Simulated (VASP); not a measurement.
# ZnS in VASP: single point with r2SCAN

Aim: the single point of ZnS with r2SCAN.

Program: VASP 6.6.1. These are calculated values, not measurements. Logs are shortened: lines on timing, memory, paths and dates and some standing lists are left out, and cuts for length are marked.

### Step 1. The cell of the first run

The cell holds a slab with vacuum, 4 atoms: a = 3.821 Å, b = 3.821 Å, c = 23.053 Å, α = 90.00°, β = 90.00°, γ = 90.00°.

### Step 2. Single point, r2SCAN

File POSCAR:

```
ZnS
1.0
    3.8212050000      0.0000000000      0.0000000000
    0.0000000000      3.8212050000      0.0000000000
    0.0000000000      0.0000000000     23.0529999517
Zn S
2 2
Direct
    0.0000000000      0.5000000000      0.4706979572
    0.5000000000      1.0000000000      0.5879061285
    0.0000000000      0.0000000000      0.4120938715
    0.5000000000      0.5000000000      0.5293020428
```

File INCAR.step1:

```
ALGO = Normal
DIPOL = 0.5 0.5 0.500
EDIFF = 1E-5
ENCUT = 440
GGA = PE
GGA_COMPAT = False
IDIPOL = 3
ISMEAR = 1
LASPH = True
LCHARG = False
LDIPOL = True
LREAL = False
LWAVE = True
NBANDS = 26
NELM = 120
NELMDL = -8
PREC = Accurate
SIGMA = 0.1
```

File INCAR.step2:

```
ALGO = Normal
DIPOL = 0.5 0.5 0.500
EDIFF = 1E-6
ENCUT = 440
GGA_COMPAT = False
IDIPOL = 3
ISIF = 2
ISMEAR = 1
ISTART = 1
LASPH = True
LCHARG = True
LDIPOL = True
LELF = True
LMIXTAU = True
LREAL = False
LVACPOTAV = True
LVHAR = True
LWAVE = False
METAGGA = R2SCAN
NBANDS = 26
NELM = 120
PREC = Accurate
SIGMA = 0.1
```

File KPOINTS:

```
k-points
0
Gamma
  4 4 1
```

Potentials or basis: VASP PAW PBE potentials, release 64 (Zn, S).

Run with:

```bash
$ cat potpaw_PBE.64/Zn/POTCAR potpaw_PBE.64/S/POTCAR > POTCAR
$ cp INCAR.step1 INCAR
$ mpirun -np 1 vasp_std > vasp.out
$ cp INCAR.step2 INCAR
$ mpirun -np 1 vasp_std > vasp.out
```

OUTCAR:

```text
EDIFF = 1E-6
   ENCUT = 440
   ISIF = 2
   ISMEAR = 1
   ISTART = 1
   LASPH = True
   LREAL = False
   METAGGA = R2SCAN
   NELM = 120
   PREC = Accurate

 ion  position               nearest neighbor table
   1  0.000  0.500  0.471-   4 2.34   4 2.34   3 2.34   3 2.34
   2  0.500  0.000  0.588-   4 2.34   4 2.34
   3  0.000  0.000  0.412-   1 2.34   1 2.34
   4  0.500  0.500  0.529-   1 2.34   1 2.34   2 2.34   2 2.34

  LATTYP: Found a simple tetragonal cell.
 ALAT       =     3.8212050000
 C/A-ratio  =     6.0329136887

  Lattice vectors:

 A1 = (   3.8212050000,   0.0000000000,   0.0000000000)
 A2 = (   0.0000000000,   3.8212050000,   0.0000000000)
 A3 = (   0.0000000000,   0.0000000000,  23.0529999517)

Analysis of symmetry for initial positions (statically):
=====================================================================
 Subroutine PRICEL returns:
 Original cell was already a primitive cell.

 Routine SETGRP: Setting up the symmetry group for a
 simple tetragonal supercell.

 Subroutine GETGRP returns: Found  4 space group operations
 (whereof  4 operations were pure point group operations)
 out of a pool of 16 trial point group operations.

The static configuration has the point symmetry C_2v.

Analysis of symmetry for dynamics (positions and initial velocities):
=====================================================================
 Subroutine PRICEL returns:
 Original cell was already a primitive cell.

 Routine SETGRP: Setting up the symmetry group for a
 simple tetragonal supercell.

 Subroutine GETGRP returns: Found  4 space group operations
 (whereof  4 operations were pure point group operations)
 out of a pool of 16 trial point group operations.

The dynamic configuration has the point symmetry C_2v.

 Subroutine INISYM returns: Found  4 space group operations
 (whereof  4 operations are pure point group operations),
 and found     1 'primitive' translations

----------------------------------------------------------------------------------------

                                     Primitive cell

  volume of cell :     336.6109

  direct lattice vectors                    reciprocal lattice vectors
     3.821205000  0.000000000  0.000000000     0.261697554  0.000000000  0.000000000
     0.000000000  3.821205000  0.000000000     0.000000000  0.261697554  0.000000000
     0.000000000  0.000000000 23.052999952     0.000000000  0.000000000  0.043378302

  length of vectors
     3.821205000  3.821205000 23.052999952     0.261697554  0.261697554  0.043378302

  position of ions in fractional coordinates (direct lattice)
     0.000000000  0.500000000  0.470697957
     0.500000000  0.000000000  0.587906129
     0.000000000  0.000000000  0.412093871
     0.500000000  0.500000000  0.529302043

  ion indices of the primitive-cell ions
   primitive index   ion index
                 1           1
                 2           2
                 3           3
                 4           4

----------------------------------------------------------------------------------------

 KPOINTS: k-points

Automatic generation of k-mesh.
 Grid dimensions read from file:
 generate k-points for:    4    4    1

 Generating k-lattice:

  Cartesian coordinates                     Fractional coordinates (reciprocal lattice)
     0.065424388  0.000000000  0.000000000     0.250000000  0.000000000  0.000000000
     0.000000000  0.065424388  0.000000000     0.000000000  0.250000000  0.000000000
     0.000000000  0.000000000  0.043378302     0.000000000  0.000000000  1.000000000

  Length of vectors
     0.065424388  0.065424388  0.043378302

  Shift w.r.t. Gamma in fractional coordinates (k-lattice)
     0.000000000  0.000000000  0.000000000

 Subroutine IBZKPT returns following result:
 ===========================================

 Found      9 irreducible k-points:

 Following reciprocal coordinates:
            Coordinates               Weight
  0.000000  0.000000  0.000000      1.000000
  0.250000  0.000000  0.000000      2.000000
  0.000000  0.250000  0.000000      2.000000
  0.500000  0.000000  0.000000      1.000000
  0.000000  0.500000  0.000000      1.000000
  0.250000  0.250000  0.000000      4.000000
  0.500000  0.250000  0.000000      2.000000
 -0.250000  0.500000  0.000000      2.000000
  0.500000  0.500000  0.000000      1.000000
   k-points           NKPTS =      9   k-points in BZ     NKDIM =      9   number of bands    NBANDS=     26
   number of dos      NEDOS =    301   number of ions     NIONS =      4
   total plane-waves  NPLWV = 125440
   dimension x,y,z NGX =    28 NGY =   28 NGZ =  160
   dimension x,y,z NGXF=    56 NGYF=   56 NGZF=  320
   ions per type =               2   2
   NGX,Y,Z   is equivalent  to a cutoff of  12.18, 12.18, 11.54 a.u.
   NGXF,Y,Z  is equivalent  to a cutoff of  24.36, 24.36, 23.08 a.u.
 SYSTEM =  unknown system
   PREC   = accura    normal or accurate (medium, high low for compatibility)
   ISTART =      1    job   : 0-new  1-cont  2-samecut
   ICHARG =      0    charge: 1-file 2-atom 10-const
   ISPIN  =      1    spin polarized calculation?
   LNONCOLLINEAR =      F non collinear calculations
   LSORBIT =      F    spin-orbit coupling
   LASPH  =      T    aspherical Exc in radial PAW
   ENCUT  =  440.0 eV  32.34 Ry    5.69 a.u.   6.54  6.54 39.43*2*pi/ulx,y,z
   NELM   =    120;   NELMIN=  2; NELMDL=  0     # of ELM steps
   EDIFF  = 0.1E-05   stopping-criterion for ELM
   LREAL  =      F    real-space projection
   EDIFFG = 0.1E-04   stopping-criterion for IOM
   NSW    =      0    number of steps for IOM
   IBRION =     -1    ionic relax: 0-MD 1-quasi-New 2-CG
   NFREE  =      0    steps in history (QN), initial steepest desc. (CG)
   ISIF   =      2    stress and relaxation
   ISYM   =      2    0-nonsym 1-usesym 2-fastsym
   POTIM  = 0.5000    time-step for ionic-motion
   TEBEG  =    0.0;   TEEND  =   0.0 temperature during run
   PSTRESS=    0.0 pullay stress
   NELECT =      36.0000    total number of electrons
   NUPDOWN=      -1.0000    fix difference up-down
   EMIN   =  10.00;   EMAX   =-10.00  energy-range for DOS
   EFERMI =   0.00;   METHOD = LEGACY
   ISMEAR =     1;   SIGMA  =   0.10  broadening in eV -4-tet -1-fermi 0-gaus
   EFERMI_NEDOS =   21; number of points for ismear=-14 and -15
   IALGO  =     38    algorithm
   IMIX   =      4    mixing-type and parameters
     AMIX     =   0.40;   BMIX     =  1.00
     AMIX_MAG =   1.60;   BMIX_MAG =  1.00
  volume/ion in A,a.u.               =      84.15       567.89
  Fermi-wavevector in a.u.,A,eV,Ry     =   0.777081  1.468470  8.215944  0.603855
  Thomas-Fermi vector in A             =   1.879694
   LORBIT       =      0    0 simple, 1 ext, 2 COOP (PROOUT), +10 PAW based schemes
   METAGGA = R2SCAN    functional components
   LHFCALC =     F    Hartree Fock is set to
   AEXX    =    0.0000 exact exchange contribution
   IVDW    =     0    specifies the selected vdW correction
   LEPSILON=     F    determine dielectric tensor
   LRPA    =     F    only Hartree local field effects (RPA)
 non-spin polarized calculation
 Methfessel and Paxton  Order N= 1 SIGMA  =   0.10
  energy-cutoff  :      440.00
  volume of cell :      336.61
 maximum number of plane-waves:      7095
 NGX is ok and might be reduce to    28

 number of electron      35.9999974 magnetization

 dipolmoment           0.000000      0.000000     -0.256637 electrons x Angstroem

 Free energy of the ion-electron system (eV)
  ---------------------------------------------------
  ext. energy  EPLUGINS =         0.00000000
  ---------------------------------------------------
  free energy    TOTEN  =       -33.85644073 eV

  energy without entropy =      -33.86043674  energy(sigma->0) =      -33.85777273

 E-fermi :  -3.5741     XC(G=0):  -3.0561

 val. band max:       -3.6284526046   @ k =   0.0000   0.0000   0.0000
 cond. band min:      -3.5084588507   @ k =   0.0000   0.0000   0.0000
 fundamental gap:      0.1199937539
 Fermi energy:        -3.5741423577

 k-point     1 :       0.0000    0.0000    0.0000
  band No.  band energies     occupation
      1     -18.1716      2.00000
      2     -15.6205      2.00000
      3     -11.6146      2.00000
      4     -11.5515      2.00000
      5     -11.3606      2.00000
      6     -11.3457      2.00000
[... 18 lines left out ...]
     25       2.5232      0.00000
     26       2.9238      0.00000

 k-point     2 :       0.2500    0.0000    0.0000
  band No.  band energies     occupation
      1     -17.9959      2.00000
      2     -15.5338      2.00000
      3     -11.6086      2.00000
      4     -11.5177      2.00000
      5     -11.3817      2.00000
      6     -11.3182      2.00000
[... 18 lines left out ...]
     25       2.7689      0.00000
     26       3.3241      0.00000

 k-point     3 :       0.0000    0.2500    0.0000
  band No.  band energies     occupation
      1     -17.9896      2.00000
      2     -15.4616      2.00000
      3     -11.5819      2.00000
      4     -11.4225      2.00000
      5     -11.3456      2.00000
      6     -11.3192      2.00000
[... 18 lines left out ...]
     25       2.5492      0.00000
     26       3.2218      0.00000

 k-point     4 :       0.5000    0.0000    0.0000
  band No.  band energies     occupation
      1     -17.8019      2.00000
      2     -15.4487      2.00000
      3     -11.6025      2.00000
      4     -11.4861      2.00000
      5     -11.4194      2.00000
      6     -11.2883      2.00000
[... 18 lines left out ...]
     25       3.6293      0.00000
     26       3.7258      0.00000

 k-point     5 :       0.0000    0.5000    0.0000
  band No.  band energies     occupation
      1     -17.7891      2.00000
      2     -15.2933      2.00000
      3     -11.5085      2.00000
      4     -11.3620      2.00000
      5     -11.3056      2.00000
      6     -11.2955      2.00000
[... 18 lines left out ...]
     25       3.3305      0.00000
     26       3.5169      0.00000

 k-point     6 :       0.2500    0.2500    0.0000
  band No.  band energies     occupation
      1     -17.8254      2.00000
      2     -15.3666      2.00000
      3     -11.5732      2.00000
      4     -11.3924      2.00000
      5     -11.3789      2.00000
      6     -11.3124      2.00000
[... 18 lines left out ...]
     25       3.0708      0.00000
     26       3.3174      0.00000

 k-point     7 :       0.5000    0.2500    0.0000
  band No.  band energies     occupation
      1     -17.6462      2.00000
      2     -15.2694      2.00000
      3     -11.5647      2.00000
      4     -11.4298      2.00000
      5     -11.3564      2.00000
      6     -11.3320      2.00000
[... 18 lines left out ...]
     25       3.5740      0.00000
     26       3.6859      0.00000

 k-point     8 :      -0.2500    0.5000    0.0000
  band No.  band energies     occupation
      1     -17.6396      2.00000
      2     -15.1869      2.00000
      3     -11.4911      2.00000
      4     -11.4095      2.00000
      5     -11.3249      2.00000
      6     -11.2651      2.00000
[... 18 lines left out ...]
     25       3.7027      0.00000
     26       3.8710      0.00000

 k-point     9 :       0.5000    0.5000    0.0000
  band No.  band energies     occupation
      1     -17.4781      2.00000
      2     -15.0745      2.00000
      3     -11.4744      2.00000
      4     -11.4628      2.00000
      5     -11.3438      2.00000
      6     -11.2410      2.00000
[... 18 lines left out ...]
     25       3.4109      0.00000
     26       3.5453      0.00000

------------------------ aborting loop because EDIFF is reached ----------------------------------------

  FORCE on cell =-STRESS in cart. coord.  units (eV):
  Direction    XX          YY          ZZ          XY          YZ          ZX
  --------------------------------------------------------------------------------------
  -------------------------------------------------------------------------------------
  Total       -1.5376367     -2.5196180     -1.7201373      0.0000000      0.0000000      0.0000000
  in kB       -7.3187381    -11.9927052     -8.1873920      0.0000000      0.0000000      0.0000000
  external PRESSURE =      -9.1662784 kB  Pullay stress =       0.0000000 kB

 VOLUME and BASIS-vectors are now :
 -----------------------------------------------------------------------------
  energy-cutoff  :      440.00
  volume of cell :      336.61
      direct lattice vectors                 reciprocal lattice vectors
     3.821205000  0.000000000  0.000000000     0.261697554  0.000000000  0.000000000
     0.000000000  3.821205000  0.000000000     0.000000000  0.261697554  0.000000000
     0.000000000  0.000000000 23.052999952     0.000000000  0.000000000  0.043378302

 POSITION                                       TOTAL-FORCE (eV/Angst)
 -----------------------------------------------------------------------------------
      0.00000      1.91060     10.85100         0.000000      0.000000     -1.577754
      1.91060      0.00000     13.55300         0.000000      0.000000     -0.812851
      0.00000      0.00000      9.50000         0.000000      0.000000      0.967702
      1.91060      1.91060     12.20200         0.000000      0.000000      1.422903
 -----------------------------------------------------------------------------------
    total drift:                                0.000000      0.000000     -0.001933

  FREE ENERGIE OF THE ION-ELECTRON SYSTEM (eV)
  ---------------------------------------------------
  free  energy   TOTEN  =       -33.8564407278 eV

  energy  without entropy=      -33.8604367372  energy(sigma->0) =      -33.85777273

 vacuum level on the upper side and lower side of the slab         0.363         3.543
```

Wall time 18 min (1 thread of Intel Xeon 8259CL, shared host); peak memory 0.41 GiB.

What came out:

```
Free energy            : -33.8564 eV
Largest force          : 1.578 eV/Å
Band gap on the k mesh : 0.12 eV
```

Forces on the atoms (eV/Å):
```
Zn   0.000  0.000 -1.578
Zn   0.000  0.000 -0.813
S    0.000  0.000  0.968
S    0.000  0.000  1.423
```

Caveat: semilocal functionals underestimate gaps, and a narrow one can read as zero; the PAW data sets were made with another functional, which shifts forces and pressure a little.
